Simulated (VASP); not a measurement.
## Be2S5: single point with PBE

The system is Be2S5.

```
Be S
1.0
     4.92588    0.00000    0.00000
     0.00000    4.92588    0.00000
     0.00000    0.00000    5.93676
Be S
2 5
Direct
  0.00000 0.00000 0.82947
  0.00000 0.00000 0.17053
  0.50000 0.50000 0.16269
  0.50000 0.50000 0.83731
  0.00000 0.50000 0.50000
  0.50000 0.00000 0.50000
  0.00000 0.00000 0.50000
```

The cell was generated, and may not be a known phase.

| Property | Result |
| --- | --- |
| Program | VASP 6.6.1 |
| Task | single point |
| Functional | PBE |
| Potentials or basis | VASP PAW PBE potentials, release 64 (Be, S) |
| Cutoff | 600 eV |
| k mesh | 4 × 4 × 3 |
| Occupations | gaussian, width 0.2 eV |
| Spin | no spin polarisation |
| Dipole correction | no |
| Further INCAR settings | ALGO = Normal; EDIFF = 1e-06; NBANDS = 26 |

The pressure is -0.1 GPa. The largest force is 0.213 eV/Å and the band gap on the k mesh is zero (bands 17 and 18 overlap by 1.40 eV).

Forces in eV/Å, atoms in the order of the input:
```
Be   0.000  0.000  0.013
Be   0.000  0.000 -0.013
S    0.000  0.000 -0.213
S    0.000  0.000  0.213
S    0.000  0.000  0.000
S    0.000  0.000  0.000
S    0.000  0.000  0.000
```

Stress tensor (GPa, compression positive):
```
 0.02  0.00  0.00
 0.00  0.02  0.00
 0.00  0.00 -0.48
```

Levels at points of the mesh, in eV from the Fermi level:
```
           k point  band 14  band 15  band 16  band 17  band 18  band 19  band 20  band 21
(0.00, 0.00, 0.00)    -0.94    -0.90    -0.90    -0.85    -0.85     2.96     2.96     3.40
(0.50, 0.00, 0.00)    -1.69    -1.50    -1.38    -0.64    -0.33     0.93     1.49     2.31
(0.50, 0.50, 0.00)    -2.53    -1.98    -1.41    -1.05    -0.10     0.87     0.87     2.80
```

It took 48 s on 1 thread of Intel(R) Xeon(R) Processor (Emerald Rapids) (shared host), peak memory 0.27 GiB.
